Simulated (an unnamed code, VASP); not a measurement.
**Al3GaAs4: VASP beside the unnamed code**

```
Al Ga As
1.0
    -2.86640    2.86640    5.73324
     2.86640   -2.86640    5.73324
     2.86640    2.86640   -5.73324
Al Ga As
3 1 4
Direct
  0.00000 0.00000 0.00000
  0.25000 0.75000 0.50000
  0.75000 0.25000 0.50000
  0.50000 0.50000 0.00000
  0.12382 0.12382 0.49850
  0.37469 0.87618 0.00000
  0.62531 0.62531 0.50150
  0.87618 0.37469 0.00000
```

Alike in both runs: functional PBE; k mesh 8 × 8 × 8; occupations gaussian, width 0.02 eV; no spin polarisation.

The unnamed code relaxed the structure, and its values are those at the end. VASP's run is a single point on that final structure, the one shown.

|  | VASP | unnamed code |
| --- | --- | --- |
| version | VASP 6.6.1 | unnamed code |
| potentials or method | VASP PAW PBE potentials, release 64 (Al, Ga_d, As) | scalar-relativistic, plane waves, PAW |
| plane-wave cutoff (eV) | 520 | 420 |
| valence electrons in the cell | 42 | 82 |

|  | VASP | unnamed code | unnamed code less VASP |
| --- | --- | --- | --- |
| gap on the k mesh at the Fermi level (eV) | 1.33 | 1.33 | -0.003 |
| least direct gap on the mesh (eV) | 1.33 | 1.33 | -0.003 |
| pressure (GPa) | 0.2 | 0.0 | -0.16 |

With one functional, cell and mesh, what is left measures potentials, basis and numerics. VASP's potentials hold 42 valence electrons a cell and the unnamed code's 82, so a difference there can come from the potentials and not from the codes.

Cost of the runs:

- unnamed code: 188 s of wall time on 1 thread of an Arm Neoverse V1, started by `dft run input.yaml --threads 1 --pin off --max-ram 2560MiB --backend cpu --events-out ev --progress --plain --runs-dir out`.

Each run was timed once on a shared host, so it is rough. The unnamed code's time covers its whole relaxation, of 3 steps. The unnamed code was a development build.
